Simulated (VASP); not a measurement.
Wanted: the native input for a VASP 6.6.1 run.

| Item | Value |
| --- | --- |
| Task | single point |
| Functional | LDA |
| Potentials or basis | VASP PAW LDA potentials, release 64 (Hg, Te) |
| Cutoff | 500 eV |
| k mesh | 4 × 4 × 4 |
| Occupations | fermi-dirac, width 0.1 eV |
| Spin | no spin polarisation |
| Dipole correction | no |
| Further INCAR settings | ALGO = Normal; EDIFF = 1e-06; NBANDS = 26 |

The structure of HgTe lies in POSCAR:

```
HgTe
1.0
    2.9925180000     -3.4669290000      0.0000000000
    2.9925180000      3.4669290000      0.0000000000
    0.0000000000      0.0000000000      5.7981570000
Hg Te
2 2
Direct
    0.3430500000      0.6569500000      0.7500000000
    0.6569500000      0.3430500000      0.2500000000
    0.7848090000      0.2151910000      0.7500000000
    0.2151910000      0.7848090000      0.2500000000
```

One way to write it, as run:

INCAR

```
PREC = Accurate ; ENCUT = 500
EDIFF = 1E-6 ; ISMEAR = -1
SIGMA = 0.1 ; LREAL = False
LASPH = True ; NELM = 120
ALGO = Normal ; ISIF = 2
LWAVE = False ; LCHARG = False
NBANDS = 26 ; GGA_COMPAT = False
```

KPOINTS

```
regular mesh
0
Gamma
  4 4 4
```

Potentials or basis: VASP PAW LDA potentials, release 64 (Hg, Te).

Run with:

```bash
$ cat potpaw_LDA.64/Hg/POTCAR potpaw_LDA.64/Te/POTCAR > POTCAR
$ mpirun -np 1 vasp_std > vasp.out
```

It gave:

```yaml
Pressure: -4.6 GPa
Largest_force: 0.209 eV/Å
Band_gap_on_the_k_mesh: zero (bands 18 and 19 overlap by 2.06 eV)
```

Caveat: the cell stands under tension; spin-orbit coupling is left out, which moves the levels of the heavy elements.

Wall time 38 s on 1 thread of Intel Xeon 8481C, with other jobs on the host, peak memory 0.21 GiB.
